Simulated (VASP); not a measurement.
# BeCdO2 (Fmmm) in VASP: single point with PBE

Aim: the single point of BeCdO2 with PBE.

Everything below comes from runs of VASP 6.6.1. Logs are shortened: lines on timing, memory, paths and dates and some standing lists are left out, and cuts for length are marked.

### 1 The cell of the first run

The typed cell holds 4 atoms: a = 4.937 Å, b = 4.110 Å, c = 4.937 Å, α = 65.41°, β = 49.20°, γ = 65.39°.

The cell was generated, and may not be a known phase.

### 2 Single point, PBE

INCAR reads:

```
PREC = Accurate ; ENCUT = 600
EDIFF = 1E-6 ; ISMEAR = 0
SIGMA = 0.15 ; LREAL = False
LASPH = True ; NELM = 120
ALGO = Normal ; ISIF = 2
LWAVE = False ; LCHARG = False
GGA = PE ; NBANDS = 21
GGA_COMPAT = False
```

KPOINTS reads:

```
Automatic mesh
0
Gamma
  4 4 4
```

POSCAR reads:

```
BeCdO2
1.0
    0.0000000000      3.9906161086      2.9070089249
    2.9060236849      0.0000000000      2.9070089249
    2.9060236849      3.9906161086      0.0000000000
Be Cd O
1 1 2
Direct
    0.0000000000      0.0000000000      0.0000000000
    0.5000000000      0.5000000000      0.5000000000
    0.0000000000      0.5000000000      0.0000000000
    0.5000000000      0.0000000000      0.5000000000
```

Potentials or basis: VASP PAW PBE potentials, release 64 (Be, Cd, O).

Launch:

```console
cat potpaw_PBE.64/Be/POTCAR potpaw_PBE.64/Cd/POTCAR potpaw_PBE.64/O/POTCAR > POTCAR
mpirun -np 1 vasp_std > vasp.out
```

OUTCAR:

```text
PREC = Accurate
   ENCUT = 600
   EDIFF = 1E-6
   ISMEAR = 0
   LREAL = False
   LASPH = True
   NELM = 120
   ISIF = 2
   GGA = PE

 ion  position               nearest neighbor table
   1  0.000  0.000  0.000-   3 2.06   4 2.06   3 2.06   4 2.06   2 2.91   2 2.91   2 2.91   2 2.91

   2  0.500  0.500  0.500-   4 2.06   3 2.06   4 2.06   3 2.06   1 2.91   1 2.91   1 2.91   1 2.91

   3  0.000  0.500  0.000-   1 2.06   2 2.06   1 2.06   2 2.06
   4  0.500  0.000  0.500-   2 2.06   1 2.06   2 2.06   1 2.06

  LATTYP: Found a face centered orthorhombic cell.
 ALAT       =     5.8120473698
 B/A-ratio  =     1.0003390337
 C/A-ratio  =     1.3732221555

  Lattice vectors:

 A1 = (   0.0000000000,   3.9906161086,  -2.9070089249)
 A2 = (   2.9060236849,   3.9906161086,   0.0000000000)
 A3 = (   2.9060236849,   0.0000000000,  -2.9070089249)

Analysis of symmetry for initial positions (statically):
=====================================================================
 Subroutine PRICEL returns:
 Original cell was already a primitive cell.

 Routine SETGRP: Setting up the symmetry group for a
 face centered orthorhombic supercell.

 Subroutine GETGRP returns: Found  8 space group operations
 (whereof  8 operations were pure point group operations)
 out of a pool of  8 trial point group operations.

The static configuration has the point symmetry D_2h.

Analysis of symmetry for dynamics (positions and initial velocities):
=====================================================================
 Subroutine PRICEL returns:
 Original cell was already a primitive cell.

 Routine SETGRP: Setting up the symmetry group for a
 face centered orthorhombic supercell.

 Subroutine GETGRP returns: Found  8 space group operations
 (whereof  8 operations were pure point group operations)
 out of a pool of  8 trial point group operations.

The dynamic configuration has the point symmetry D_2h.

 Subroutine INISYM returns: Found  8 space group operations
 (whereof  8 operations are pure point group operations),
 and found     1 'primitive' translations

----------------------------------------------------------------------------------------

                                     Primitive cell

  volume of cell :      67.4241

  direct lattice vectors                    reciprocal lattice vectors
     0.000000000  3.990616109  2.907008925    -0.172056409  0.125293936  0.171998096
     2.906023685  0.000000000  2.907008925     0.172056409 -0.125293936  0.171998096
     2.906023685  3.990616109  0.000000000     0.172056409  0.125293936 -0.171998096

  length of vectors
     4.937177110  4.110434837  4.936597065     0.273651829  0.273651829  0.273651829

  position of ions in fractional coordinates (direct lattice)
     0.000000000  0.000000000  0.000000000
     0.500000000  0.500000000  0.500000000
     0.000000000  0.500000000  0.000000000
     0.500000000  0.000000000  0.500000000

  ion indices of the primitive-cell ions
   primitive index   ion index
                 1           1
                 2           2
                 3           3
                 4           4

----------------------------------------------------------------------------------------

 KPOINTS: Automatic mesh

Automatic generation of k-mesh.
 Grid dimensions read from file:
 generate k-points for:    4    4    4

 Generating k-lattice:

  Cartesian coordinates                     Fractional coordinates (reciprocal lattice)
    -0.043014102  0.031323484  0.042999524     0.250000000  0.000000000 -0.000000000
     0.043014102 -0.031323484  0.042999524     0.000000000  0.250000000  0.000000000
     0.043014102  0.031323484 -0.042999524    -0.000000000  0.000000000  0.250000000

  Length of vectors
     0.068412957  0.068412957  0.068412957

  Shift w.r.t. Gamma in fractional coordinates (k-lattice)
     0.000000000  0.000000000  0.000000000

 Subroutine IBZKPT returns following result:
 ===========================================

 Found     18 irreducible k-points:

 Following reciprocal coordinates:
            Coordinates               Weight
  0.000000  0.000000  0.000000      1.000000
  0.250000  0.000000  0.000000      8.000000
  0.500000  0.000000  0.000000      4.000000
  0.250000  0.250000  0.000000      2.000000
  0.500000  0.250000 -0.000000      8.000000
 -0.250000  0.250000  0.000000      4.000000
[... 10 lines left out ...]
 -0.250000  0.250000  0.500000      2.000000
  0.000000  0.500000  0.500000      1.000000
   k-points           NKPTS =     18   k-points in BZ     NKDIM =     18   number of bands    NBANDS=     21
   number of dos      NEDOS =    301   number of ions     NIONS =      4
   total plane-waves  NPLWV =  57600
   dimension x,y,z NGX =    40 NGY =   36 NGZ =   40
   dimension x,y,z NGXF=    80 NGYF=   72 NGZF=   80
   ions per type =               1   1   2
   NGX,Y,Z   is equivalent  to a cutoff of  13.47, 14.56, 13.47 a.u.
   NGXF,Y,Z  is equivalent  to a cutoff of  26.94, 29.12, 26.94 a.u.
 SYSTEM =  unknown system
   PREC   = accura    normal or accurate (medium, high low for compatibility)
   ISTART =      0    job   : 0-new  1-cont  2-samecut
   ICHARG =      2    charge: 1-file 2-atom 10-const
   ISPIN  =      1    spin polarized calculation?
   LNONCOLLINEAR =      F non collinear calculations
   LSORBIT =      F    spin-orbit coupling
   LASPH  =      T    aspherical Exc in radial PAW
   ENCUT  =  600.0 eV  44.10 Ry    6.64 a.u.   9.86  8.21  9.86*2*pi/ulx,y,z
   NELM   =    120;   NELMIN=  2; NELMDL= -5     # of ELM steps
   EDIFF  = 0.1E-05   stopping-criterion for ELM
   LREAL  =      F    real-space projection
   EDIFFG = 0.1E-04   stopping-criterion for IOM
   NSW    =      0    number of steps for IOM
   IBRION =     -1    ionic relax: 0-MD 1-quasi-New 2-CG
   NFREE  =      0    steps in history (QN), initial steepest desc. (CG)
   ISIF   =      2    stress and relaxation
   ISYM   =      2    0-nonsym 1-usesym 2-fastsym
   POTIM  = 0.5000    time-step for ionic-motion
   TEBEG  =    0.0;   TEEND  =   0.0 temperature during run
   PSTRESS=    0.0 pullay stress
   NELECT =      26.0000    total number of electrons
   NUPDOWN=      -1.0000    fix difference up-down
   EMIN   =  10.00;   EMAX   =-10.00  energy-range for DOS
   EFERMI =   0.00;   METHOD = LEGACY
   ISMEAR =     0;   SIGMA  =   0.15  broadening in eV -4-tet -1-fermi 0-gaus
   EFERMI_NEDOS =   21; number of points for ismear=-14 and -15
   IALGO  =     38    algorithm
   IMIX   =      4    mixing-type and parameters
     AMIX     =   0.40;   BMIX     =  1.00
     AMIX_MAG =   1.60;   BMIX_MAG =  1.00
  volume/ion in A,a.u.               =      16.86       113.75
  Fermi-wavevector in a.u.,A,eV,Ry     =   1.191592  2.251782 19.318786  1.419891
  Thomas-Fermi vector in A             =   2.327650
   LORBIT       =      0    0 simple, 1 ext, 2 COOP (PROOUT), +10 PAW based schemes
   GGA     = PE    functional components
   LHFCALC =     F    Hartree Fock is set to
   AEXX    =    0.0000 exact exchange contribution
   IVDW    =     0    specifies the selected vdW correction
   LEPSILON=     F    determine dielectric tensor
   LRPA    =     F    only Hartree local field effects (RPA)
 non-spin polarized calculation
 Gauss-broadening in eV      SIGMA  =   0.15
  energy-cutoff  :      600.00
  volume of cell :       67.42
 maximum number of plane-waves:      2258
   NGX = 19   NGY = 17   NGZ = 19

 number of electron      26.0000002 magnetization

 Free energy of the ion-electron system (eV)
  ---------------------------------------------------
  ext. energy  EPLUGINS =         0.00000000
  ---------------------------------------------------
  free energy    TOTEN  =       -17.25649410 eV

  energy without entropy =      -17.25173734  energy(sigma->0) =      -17.25411572

 E-fermi :   1.8281     XC(G=0):  -8.5368

 val. band max:        1.6250610538   @ k =   0.2500   0.0000   0.2500
 cond. band min:       1.8950754799   @ k =  -0.2500   0.5000   0.2500
 fundamental gap:      0.2700144262
 Fermi energy:         1.8281135390

 k-point     1 :       0.0000    0.0000    0.0000
  band No.  band energies     occupation
      1     -17.6504      2.00000
      2     -16.8197      2.00000
      3      -6.3724      2.00000
      4      -6.3721      2.00000
      5      -6.3039      2.00000
      6      -6.2563      2.00000
[... 13 lines left out ...]
     20      10.3396      0.00000
     21      10.9728      0.00000

 k-point     2 :       0.2500    0.0000    0.0000
  band No.  band energies     occupation
      1     -17.4634      2.00000
      2     -16.8298      2.00000
      3      -6.9544      2.00000
      4      -6.6373      2.00000
      5      -6.5423      2.00000
      6      -6.3621      2.00000
[... 13 lines left out ...]
     20      10.8338      0.00000
     21      11.2199      0.00000

 k-point     3 :       0.5000    0.0000    0.0000
  band No.  band energies     occupation
      1     -17.2497      2.00000
      2     -16.8513      2.00000
      3      -7.8500      2.00000
      4      -6.8807      2.00000
      5      -6.6984      2.00000
      6      -6.3520      2.00000
[... 13 lines left out ...]
     20      11.3130      0.00000
     21      11.4124      0.00000
[... 313 lines left out ...]
 k-point    17 :      -0.2500    0.2500    0.5000
  band No.  band energies     occupation
      1     -17.2497      2.00000
      2     -16.8477      2.00000
      3      -7.0528      2.00000
      4      -7.0342      2.00000
      5      -6.7721      2.00000
      6      -6.5650      2.00000
[... 13 lines left out ...]
     20      11.2264      0.00000
     21      12.0311      0.00000

 k-point    18 :       0.0000    0.5000    0.5000
  band No.  band energies     occupation
      1     -16.8531      2.00000
      2     -16.8290      2.00000
      3      -7.9865      2.00000
      4      -7.6258      2.00000
      5      -7.6112      2.00000
      6      -6.7068      2.00000
[... 13 lines left out ...]
     20       9.6697      0.00000
     21       9.9040      0.00000

------------------------ aborting loop because EDIFF is reached ----------------------------------------

  FORCE on cell =-STRESS in cart. coord.  units (eV):
  Direction    XX          YY          ZZ          XY          YZ          ZX
  --------------------------------------------------------------------------------------
  -------------------------------------------------------------------------------------
  Total        0.7038792      0.1921735      0.6826713      0.0000000      0.0000000     -0.0000000
  in kB       16.7260447      4.5665545     16.2220882      0.0000000      0.0000000     -0.0000000
  external PRESSURE =      12.5048958 kB  Pullay stress =       0.0000000 kB

 VOLUME and BASIS-vectors are now :
 -----------------------------------------------------------------------------
  energy-cutoff  :      600.00
  volume of cell :       67.42
      direct lattice vectors                 reciprocal lattice vectors
     0.000000000  3.990616109  2.907008925    -0.172056409  0.125293936  0.171998096
     2.906023685  0.000000000  2.907008925     0.172056409 -0.125293936  0.171998096
     2.906023685  3.990616109  0.000000000     0.172056409  0.125293936 -0.171998096

 POSITION                                       TOTAL-FORCE (eV/Angst)
 -----------------------------------------------------------------------------------
      0.00000      0.00000      0.00000         0.000000     -0.000000      0.000000
      2.90602      3.99062      2.90701         0.000000      0.000000      0.000000
      1.45301      0.00000      1.45350         0.000000     -0.000000      0.000000
      1.45301      3.99062      1.45350         0.000000     -0.000000     -0.000000
 -----------------------------------------------------------------------------------
    total drift:                               -0.000000     -0.000000      0.000000

  FREE ENERGIE OF THE ION-ELECTRON SYSTEM (eV)
  ---------------------------------------------------
  free  energy   TOTEN  =       -17.2564940971 eV

  energy  without entropy=      -17.2517373384  energy(sigma->0) =      -17.25411572
```

Run time: 34 s. Hardware: 1 thread of Intel Xeon 8481C, shared host; peak memory 0.24 GiB.

What came out:

- Free energy: -17.2565 eV
- Pressure: 1.3 GPa
- Band gap on the k mesh: zero (bands 13 and 14 overlap by 1.13 eV)

Stress tensor (GPa, compression positive):
```
1.67 0.00 0.00
0.00 0.46 0.00
0.00 0.00 1.62
```

Caveat: the k points lie up to 0.43 Å⁻¹ apart, too coarse for converged energies and pressures of a metal.

The gap in the log of VASP goes by the Fermi energy; the results here count the filled bands.